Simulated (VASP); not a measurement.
# GaSb (R3m) in VASP: a series of runs

The runs below take GaSb through single point, with PBE, r2SCAN.

Program: VASP 6.6.1. These are calculated values, not measurements. Logs are shortened: lines on timing, memory, paths and dates and some standing lists are left out, and cuts for length are marked.

## (1) The cell of the first run

Symmetry: R3m, No. 160, trigonal system. Conventional cell: a = 4.423 Å, b = 4.423 Å, c = 10.519 Å, α = 90.00°, β = 90.00°, γ = 120.00°. Within 3.5 Å of Ga (site symmetry 3m) lie 4 Sb at 2.66 to 2.69 Å. Within 3.5 Å of Sb (site symmetry 3m) lie 4 Ga at 2.66 to 2.69 Å.

## (2) Single point, PBE (epitaxial 111 strain +2.0%)

Input file INCAR:

```
PREC = Accurate ; ENCUT = 520
EDIFF = 1E-6 ; ISMEAR = -1
SIGMA = 0.02 ; LREAL = F
LASPH = T ; NELM = 60
ALGO = Normal ; ISIF = 2
LWAVE = F ; LCHARG = T
GGA = PE ; LELF = T
LVHAR = T ; NBANDS = 16
```

Input file KPOINTS:

```
Automatic mesh
0
Gamma
  8 8 8
```

Input file POSCAR:

```
GaSb
1.0
   -0.0603445332      3.0668518407      3.0668518407
    3.0668518407     -0.0603445332      3.0668518407
    3.0668518407      3.0668518407     -0.0603445332
Ga Sb
1 1
Direct
   -0.0013312457     -0.0013312457     -0.0013312457
    0.2513312457      0.2513312457      0.2513312457
```

Potentials or basis: VASP PAW PBE potentials, release 64 (Ga_d, Sb).

On the command line:

```sh
cat potpaw_PBE.64/Ga_d/POTCAR potpaw_PBE.64/Sb/POTCAR > POTCAR
mpirun -np 1 vasp_std > vasp.out
```

OUTCAR:

```text
PREC = Accurate
   ENCUT = 520
   EDIFF = 1E-6
   ISMEAR = -1
   LREAL = F
   LASPH = T
   NELM = 60
   ISIF = 2
   GGA = PE

 ion  position               nearest neighbor table
   1  0.999  0.999  0.999-   2 2.66   2 2.69   2 2.69   2 2.69
   2  0.251  0.251  0.251-   1 2.66   1 2.69   1 2.69   1 2.69

  LATTYP: Found a trigonal (rhomboedric) cell.
 ALAT       =     4.3376032424
 COS(alpha) =     0.4802306599

  Lattice vectors:

 A1 = (  -0.0603445332,   3.0668518407,   3.0668518407)
 A2 = (   3.0668518407,  -0.0603445332,   3.0668518407)
 A3 = (   3.0668518407,   3.0668518407,  -0.0603445332)

Analysis of symmetry for initial positions (statically):
=====================================================================
 Subroutine PRICEL returns:
 Original cell was already a primitive cell.

 Routine SETGRP: Setting up the symmetry group for a
 trigonal (rhombohedral) supercell.

 Subroutine GETGRP returns: Found  6 space group operations
 (whereof  6 operations were pure point group operations)
 out of a pool of 12 trial point group operations.

The static configuration has the point symmetry C_3v.

Analysis of symmetry for dynamics (positions and initial velocities):
=====================================================================
 Subroutine PRICEL returns:
 Original cell was already a primitive cell.

 Routine SETGRP: Setting up the symmetry group for a
 trigonal (rhombohedral) supercell.

 Subroutine GETGRP returns: Found  6 space group operations
 (whereof  6 operations were pure point group operations)
 out of a pool of 12 trial point group operations.

The dynamic configuration has the point symmetry C_3v.

 Subroutine INISYM returns: Found  6 space group operations
 (whereof  6 operations are pure point group operations),
 and found     1 'primitive' translations

----------------------------------------------------------------------------------------

                                     Primitive cell

  volume of cell :      59.3935

  direct lattice vectors                    reciprocal lattice vectors
    -0.060344533  3.066851841  3.066851841    -0.158298991  0.161476259  0.161476259
     3.066851841 -0.060344533  3.066851841     0.161476259 -0.158298991  0.161476259
     3.066851841  3.066851841 -0.060344533     0.161476259  0.161476259 -0.158298991

  length of vectors
     4.337603242  4.337603242  4.337603242     0.277862798  0.277862798  0.277862798

  position of ions in fractional coordinates (direct lattice)
     0.998668754  0.998668754  0.998668754
     0.251331246  0.251331246  0.251331246

  ion indices of the primitive-cell ions
   primitive index   ion index
                 1           1
                 2           2

----------------------------------------------------------------------------------------

 KPOINTS: Automatic mesh

Automatic generation of k-mesh.
 Grid dimensions read from file:
 generate k-points for:    8    8    8

 Generating k-lattice:

  Cartesian coordinates                     Fractional coordinates (reciprocal lattice)
    -0.019787374  0.020184532  0.020184532     0.125000000 -0.000000000 -0.000000000
     0.020184532 -0.019787374  0.020184532    -0.000000000  0.125000000 -0.000000000
     0.020184532  0.020184532 -0.019787374    -0.000000000 -0.000000000  0.125000000

  Length of vectors
     0.034732850  0.034732850  0.034732850

  Shift w.r.t. Gamma in fractional coordinates (k-lattice)
     0.000000000  0.000000000  0.000000000

 Subroutine IBZKPT returns following result:
 ===========================================

 Found     65 irreducible k-points:

 Following reciprocal coordinates:
            Coordinates               Weight
  0.000000  0.000000  0.000000      1.000000
  0.125000  0.000000  0.000000      6.000000
  0.250000  0.000000  0.000000      6.000000
  0.375000  0.000000 -0.000000      6.000000
  0.500000  0.000000  0.000000      3.000000
  0.125000  0.125000 -0.000000      6.000000
[... 16 lines left out ...]
  0.250000  0.125000  0.125000      6.000000
  0.375000  0.125000  0.125000      6.000000
 [... further k-points ...]
   k-points           NKPTS =     65   k-points in BZ     NKDIM =     65   number of bands    NBANDS=     16
   number of dos      NEDOS =    301   number of ions     NIONS =      2
   total plane-waves  NPLWV =  32768
   dimension x,y,z NGX =    32 NGY =   32 NGZ =   32
   dimension x,y,z NGXF=    64 NGYF=   64 NGZF=   64
   ions per type =               1   1
   NGX,Y,Z   is equivalent  to a cutoff of  12.26, 12.26, 12.26 a.u.
   NGXF,Y,Z  is equivalent  to a cutoff of  24.53, 24.53, 24.53 a.u.
 SYSTEM =  unknown system
   PREC   = accura    normal or accurate (medium, high low for compatibility)
   ISTART =      0    job   : 0-new  1-cont  2-samecut
   ICHARG =      2    charge: 1-file 2-atom 10-const
   ISPIN  =      1    spin polarized calculation?
   LNONCOLLINEAR =      F non collinear calculations
   LSORBIT =      F    spin-orbit coupling
   LASPH  =      T    aspherical Exc in radial PAW
   ENCUT  =  520.0 eV  38.22 Ry    6.18 a.u.   8.07  8.07  8.07*2*pi/ulx,y,z
   NELM   =     60;   NELMIN=  2; NELMDL= -5     # of ELM steps
   EDIFF  = 0.1E-05   stopping-criterion for ELM
   LREAL  =      F    real-space projection
   EDIFFG = 0.1E-04   stopping-criterion for IOM
   NSW    =      0    number of steps for IOM
   IBRION =     -1    ionic relax: 0-MD 1-quasi-New 2-CG
   NFREE  =      0    steps in history (QN), initial steepest desc. (CG)
   ISIF   =      2    stress and relaxation
   ISYM   =      2    0-nonsym 1-usesym 2-fastsym
   POTIM  = 0.5000    time-step for ionic-motion
   TEBEG  =    0.0;   TEEND  =   0.0 temperature during run
   PSTRESS=    0.0 pullay stress
   NELECT =      18.0000    total number of electrons
   NUPDOWN=      -1.0000    fix difference up-down
   EMIN   =  10.00;   EMAX   =-10.00  energy-range for DOS
   EFERMI =   0.00;   METHOD = LEGACY
   ISMEAR =    -1;   SIGMA  =   0.02  broadening in eV -4-tet -1-fermi 0-gaus
   EFERMI_NEDOS =   21; number of points for ismear=-14 and -15
   IALGO  =     38    algorithm
   IMIX   =      4    mixing-type and parameters
     AMIX     =   0.40;   BMIX     =  1.00
     AMIX_MAG =   1.60;   BMIX_MAG =  1.00
  volume/ion in A,a.u.               =      29.70       200.40
  Fermi-wavevector in a.u.,A,eV,Ry     =   1.099645  2.078028 16.452430  1.209220
  Thomas-Fermi vector in A             =   2.236043
   LORBIT       =      0    0 simple, 1 ext, 2 COOP (PROOUT), +10 PAW based schemes
   GGA     = PE    functional components
   LHFCALC =     F    Hartree Fock is set to
   AEXX    =    0.0000 exact exchange contribution
   IVDW    =     0    specifies the selected vdW correction
   LEPSILON=     F    determine dielectric tensor
   LRPA    =     F    only Hartree local field effects (RPA)
 non-spin polarized calculation
  energy-cutoff  :      520.00
  volume of cell :       59.39
 maximum number of plane-waves:      1616
   NGX = 17   NGY = 17   NGZ = 17

 number of electron      18.0000009 magnetization

 Free energy of the ion-electron system (eV)
  ---------------------------------------------------
  ext. energy  EPLUGINS =         0.00000000
  ---------------------------------------------------
  free energy    TOTEN  =        -7.35797791 eV

  energy without entropy =       -7.35794900  energy(sigma->0) =       -7.35796346

 E-fermi :   4.5200     XC(G=0):  -8.9292

 val. band max:        4.4393906872   @ k =   0.0000   0.0000   0.0000
 cond. band min:       4.5856938663   @ k =   0.5000   0.5000   0.5000
 fundamental gap:      0.1463031791
 Fermi energy:         4.5199562975

 k-point     1 :       0.0000    0.0000    0.0000
  band No.  band energies     occupation
      1     -10.4644      2.00000
      2     -10.4641      2.00000
      3     -10.4641      2.00000
      4     -10.4200      2.00000
      5     -10.4200      2.00000
      6      -6.7236      2.00000
[... 8 lines left out ...]
     15      13.0287      0.00000
     16      13.0287      0.00000

 k-point     2 :       0.1250    0.0000    0.0000
  band No.  band energies     occupation
      1     -10.4675      2.00000
      2     -10.4628      2.00000
      3     -10.4625      2.00000
      4     -10.4202      2.00000
      5     -10.4200      2.00000
      6      -6.5735      2.00000
[... 8 lines left out ...]
     15      12.2332      0.00000
     16      12.3658      0.00000

 k-point     3 :       0.2500    0.0000    0.0000
  band No.  band energies     occupation
      1     -10.4755      2.00000
      2     -10.4594      2.00000
      3     -10.4589      2.00000
      4     -10.4207      2.00000
      5     -10.4199      2.00000
      6      -6.1481      2.00000
[... 8 lines left out ...]
     15      11.9449      0.00000
     16      12.2392      0.00000

 k-point     4 :       0.3750    0.0000   -0.0000
  band No.  band energies     occupation
      1     -10.4834      2.00000
      2     -10.4564      2.00000
      3     -10.4557      2.00000
      4     -10.4208      2.00000
      5     -10.4194      2.00000
      6      -5.5656      2.00000
[... 8 lines left out ...]
     15      12.7634      0.00000
     16      13.2282      0.00000

 k-point     5 :       0.5000    0.0000    0.0000
  band No.  band energies     occupation
      1     -10.4866      2.00000
      2     -10.4554      2.00000
      3     -10.4544      2.00000
      4     -10.4207      2.00000
      5     -10.4190      2.00000
      6      -5.2259      2.00000
[... 8 lines left out ...]
     15      13.9817      0.00000
     16      14.1612      0.00000

 k-point     6 :       0.1250    0.1250   -0.0000
  band No.  band energies     occupation
      1     -10.4706      2.00000
      2     -10.4613      2.00000
      3     -10.4609      2.00000
      4     -10.4211      2.00000
      5     -10.4194      2.00000
      6      -6.5192      2.00000
[... 8 lines left out ...]
     15      11.3990      0.00000
     16      13.2236      0.00000

 k-point     7 :       0.2500    0.1250   -0.0000
  band No.  band energies     occupation
      1     -10.4776      2.00000
      2     -10.4579      2.00000
      3     -10.4577      2.00000
      4     -10.4222      2.00000
      5     -10.4190      2.00000
      6      -6.1786      2.00000
[... 8 lines left out ...]
     15      12.4275      0.00000
     16      13.0812      0.00000

 k-point     8 :       0.3750    0.1250   -0.0000
  band No.  band energies     occupation
      1     -10.4847      2.00000
      2     -10.4551      2.00000
      3     -10.4544      2.00000
      4     -10.4226      2.00000
      5     -10.4187      2.00000
      6      -5.6279      2.00000
[... 8 lines left out ...]
     15      12.7905      0.00000
     16      13.7911      0.00000

 k-point     9 :       0.5000    0.1250   -0.0000
  band No.  band energies     occupation
      1     -10.4885      2.00000
      2     -10.4538      2.00000
      3     -10.4529      2.00000
      4     -10.4219      2.00000
      5     -10.4189      2.00000
      6      -5.1483      2.00000
[... 8 lines left out ...]
     15      13.8598      0.00000
     16      14.4743      0.00000
[... 172 lines left out ...]
 k-point    19 :       0.5000    0.3750   -0.0000
  band No.  band energies     occupation
      1     -10.5006      2.00000
      2     -10.4451      2.00000
      3     -10.4443      2.00000
      4     -10.4286      2.00000
      5     -10.4168      2.00000
      6      -4.6008      2.00000
[... 8 lines left out ...]
     15      14.8186      0.00000
     16      15.1139      0.00000

 k-point    20 :      -0.3750    0.3750    0.0000
  band No.  band energies     occupation
      1     -10.4978      2.00000
      2     -10.4471      2.00000
      3     -10.4460      2.00000
      4     -10.4264      2.00000
      5     -10.4182      2.00000
      6      -4.5033      2.00000
[... 8 lines left out ...]
     15      13.3549      0.00000
     16      16.3292      0.00000

 k-point    21 :       0.5000    0.5000   -0.0000
  band No.  band energies     occupation
      1     -10.5035      2.00000
      2     -10.4434      2.00000
      3     -10.4421      2.00000
      4     -10.4301      2.00000
      5     -10.4160      2.00000
      6      -4.4146      2.00000
[... 8 lines left out ...]
     15      15.0453      0.00000
     16      15.5695      0.00000

 k-point    22 :       0.1250    0.1250    0.1250
  band No.  band energies     occupation
      1     -10.4685      2.00000
      2     -10.4624      2.00000
      3     -10.4624      2.00000
      4     -10.4201      2.00000
      5     -10.4201      2.00000
      6      -6.5627      2.00000
[... 8 lines left out ...]
     15      12.2043      0.00000
     16      12.2043      0.00000

 k-point    23 :       0.2500    0.1250    0.1250
  band No.  band energies     occupation
      1     -10.4742      2.00000
      2     -10.4606      2.00000
      3     -10.4590      2.00000
      4     -10.4212      2.00000
      5     -10.4195      2.00000
      6      -6.3122      2.00000
[... 8 lines left out ...]
     15      12.0626      0.00000
     16      12.3811      0.00000

 k-point    24 :       0.3750    0.1250    0.1250
  band No.  band energies     occupation
      1     -10.4819      2.00000
      2     -10.4569      2.00000
      3     -10.4558      2.00000
      4     -10.4218      2.00000
      5     -10.4192      2.00000
      6      -5.8152      2.00000
[... 8 lines left out ...]
     15      12.6010      0.00000
     16      13.7954      0.00000

 [... further k-points ...]

------------------------ aborting loop because EDIFF is reached ----------------------------------------

  FORCE on cell =-STRESS in cart. coord.  units (eV):
  Direction    XX          YY          ZZ          XY          YZ          ZX
  --------------------------------------------------------------------------------------
  -------------------------------------------------------------------------------------
  Total        0.2053118      0.2053118      0.2053118      0.2681552      0.2681552      0.2681552
  in kB        5.5384116      5.5384116      5.5384116      7.2336506      7.2336506      7.2336506
  external PRESSURE =       5.5384116 kB  Pullay stress =       0.0000000 kB

 VOLUME and BASIS-vectors are now :
 -----------------------------------------------------------------------------
  energy-cutoff  :      520.00
  volume of cell :       59.39
      direct lattice vectors                 reciprocal lattice vectors
    -0.060344533  3.066851841  3.066851841    -0.158298991  0.161476259  0.161476259
     3.066851841 -0.060344533  3.066851841     0.161476259 -0.158298991  0.161476259
     3.066851841  3.066851841 -0.060344533     0.161476259  0.161476259 -0.158298991

 POSITION                                       TOTAL-FORCE (eV/Angst)
 -----------------------------------------------------------------------------------
      6.06527      6.06527      6.06527        -0.014741     -0.014741     -0.014741
      1.52642      1.52642      1.52642         0.014741      0.014741      0.014741
 -----------------------------------------------------------------------------------
    total drift:                               -0.000103     -0.000103     -0.000102

  FREE ENERGIE OF THE ION-ELECTRON SYSTEM (eV)
  ---------------------------------------------------
  free  energy   TOTEN  =        -7.3579779130 eV

  energy  without entropy=       -7.3579490000  energy(sigma->0) =       -7.35796346
```

Run time: 63 s. Hardware: 1 thread of Intel Xeon 8259CL, shared host; peak memory 0.22 GiB.

What came out:

| Quantity | Value |
| --- | --- |
| Free energy | -7.3580 eV |
| Pressure | 0.6 GPa |
| Largest force | 0.026 eV/Å |
| Band gap on the k mesh | 0.15 eV (least direct gap 0.21 eV) |

Forces on the atoms (eV/Å):
```
Ga  -0.015 -0.015 -0.015
Sb   0.015  0.015  0.015
```

Stress tensor (GPa, compression positive):
```
0.55 0.72 0.72
0.72 0.55 0.72
0.72 0.72 0.55
```

Caveat: the cell differs from its parent crystal (epitaxial 111 strain +2.0%); semilocal functionals underestimate gaps, and a narrow one can read as zero; spin-orbit coupling is left out, which moves the levels of the heavy elements.

(Part 1 of 3 ends here.)

The gap in the log of VASP goes by the Fermi energy; the results here count the filled bands.